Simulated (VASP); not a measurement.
Set up this calculation in VASP 6.6.1, as the native input.

```
Task                   : relaxation of cell and atoms
Functional             : r2SCAN
Potentials or basis    : VASP PAW PBE potentials, release 64 (Ti_sv)
Cutoff                 : 600 eV
k mesh                 : 18 × 18 × 18
Occupations            : gaussian, width 0.1 eV
Spin                   : no spin polarisation
Target pressure        : 8 GPa
Dipole correction      : no
Further INCAR settings : ALGO = Normal; EDIFF = 1e-06; IBRION = 2; EDIFFG = -0.008; NSW = 70; ISIF = 3
```

The system is Ti.

```
CELL_PARAMETERS angstrom
0.00000 2.01095 2.01095
2.01095 0.00000 2.01095
2.01095 2.01095 0.00000
ATOMIC_POSITIONS crystal
Ti 0.00000 0.00000 0.00000
```

This isn't the form of Ti at room conditions, which is hcp.

These files were run (other wordings do the same):

POSCAR

```
Ti
1.0
    0.0000000000      2.0109549601      2.0109549601
    2.0109549601      0.0000000000      2.0109549601
    2.0109549601      2.0109549601      0.0000000000
Ti
1
Direct
    0.0000000000      0.0000000000      0.0000000000
```

INCAR.step1

```
PREC = Accurate ; ENCUT = 600
ISMEAR = 0 ; SIGMA = 0.1
LREAL = F ; LASPH = T
NELM = 100 ; GGA = PE
ALGO = Normal ; EDIFF = 1E-4
LWAVE = T ; LCHARG = F
```

INCAR.step2

```
PREC = Accurate ; ENCUT = 600
EDIFF = 1E-6 ; ISMEAR = 0
SIGMA = 0.1 ; LREAL = F
LASPH = T ; NELM = 100
ALGO = Normal ; ISIF = 3
LWAVE = F ; LCHARG = F
METAGGA = R2SCAN ; LMIXTAU = T
IBRION = 2 ; NSW = 70
EDIFFG = -0.008 ; PSTRESS = 80.0
ISTART = 1
```

KPOINTS

```
Automatic mesh
0
Gamma
  18 18 18
```

Potentials or basis: VASP PAW PBE potentials, release 64 (Ti_sv).

Command:

```console
$ cat potpaw_PBE.64/Ti_sv/POTCAR > POTCAR
$ cp INCAR.step1 INCAR
$ mpirun -np 1 vasp_std > vasp.out
$ cp INCAR.step2 INCAR
$ mpirun -np 1 vasp_std > vasp.out
```

Results of the run:

```
Relaxed volume                                             : 16.34 Å³/atom
Relaxed cell                                               : a = 2.848 Å, b = 2.848 Å, c = 2.848 Å, α = 60.00°, β = 60.00°, γ = 60.00°
Space group after relaxing (to 0.1 Å)                      : Fm-3m (No. 225)
Energy change on relaxing (the run minimises the enthalpy) : -3.9 meV/atom
Ionic steps                                                : 3
Pressure after relaxing                                    : 8.0 GPa
Band gap on the k mesh                                     : zero (bands 6 and 7 overlap by 1.50 eV)
```

Caveat: the cell is relaxed towards a set pressure, so the run minimises the enthalpy, not the energy; the PAW data sets were made with another functional, which shifts forces and pressure a little.

It took 3.9 min on 1 thread of Intel(R) Xeon(R) 6975P-C (Granite Rapids) (shared host), peak memory 0.18 GiB.
